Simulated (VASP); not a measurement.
Set up this calculation in VASP 6.6.1, as the native input.

* Task: single point
* Functional: PBEsol
* Potentials or basis: VASP PAW PBE potentials, release 64 (Cu)
* Cutoff: 520 eV
* k mesh: 24 × 24 × 12
* Occupations: gaussian, width 0.15 eV
* Spin: no spin polarisation
* Dipole correction: no
* Further INCAR settings: ALGO = Fast; EDIFF = 1e-06; NBANDS = 18

The structure of Cu lies in POSCAR:

```
Cu
1.0
    2.4960852198      0.0000000000      0.0000000000
   -1.2480426099      2.1945920917      0.0000000000
    0.0000000000      0.0000000000      4.1125710000
Cu
2
Direct
    0.3333333333      0.6666666667      0.2500000000
    0.6666666667      0.3333333333      0.7500000000
```

This isn't the form of Cu at room conditions, which is fcc.

This cell differs from its parent crystal: strain -0.0150 x Voigt [1, 0, 0, 0, 0, 0].

These files were run (other wordings do the same):

INCAR

```
  ALGO = Fast
  EDIFF = 1E-6
  ENCUT = 520
  GGA = PS
  ISIF = 2
  ISMEAR = 0
  LASPH = T
  LCHARG = T
  LELF = T
  LREAL = F
  LVHAR = T
  LWAVE = F
  NBANDS = 18
  NELM = 100
  PREC = Accurate
  SIGMA = 0.15
```

KPOINTS

```
k-points
0
Gamma
  24 24 12
```

Potentials or basis: VASP PAW PBE potentials, release 64 (Cu).

Command:

```console
$ cat potpaw_PBE.64/Cu/POTCAR > POTCAR
$ mpirun -np 1 vasp_std > vasp.out
```

It gave:

- Pressure: 1.7 GPa
- Largest force: 0.031 eV/Å
- Band gap on the k mesh: zero (bands 11 and 12 overlap by 6.14 eV)

Caveat: the cell differs from its parent crystal (strain -0.0150 x Voigt [1, 0, 0, 0, 0, 0]); the PAW data sets were made with another functional, which shifts forces and pressure a little.

Wall time 5.4 min on 1 thread of Intel(R) Xeon(R) 6975P-C (Granite Rapids), on a shared host, peak memory 0.44 GiB.
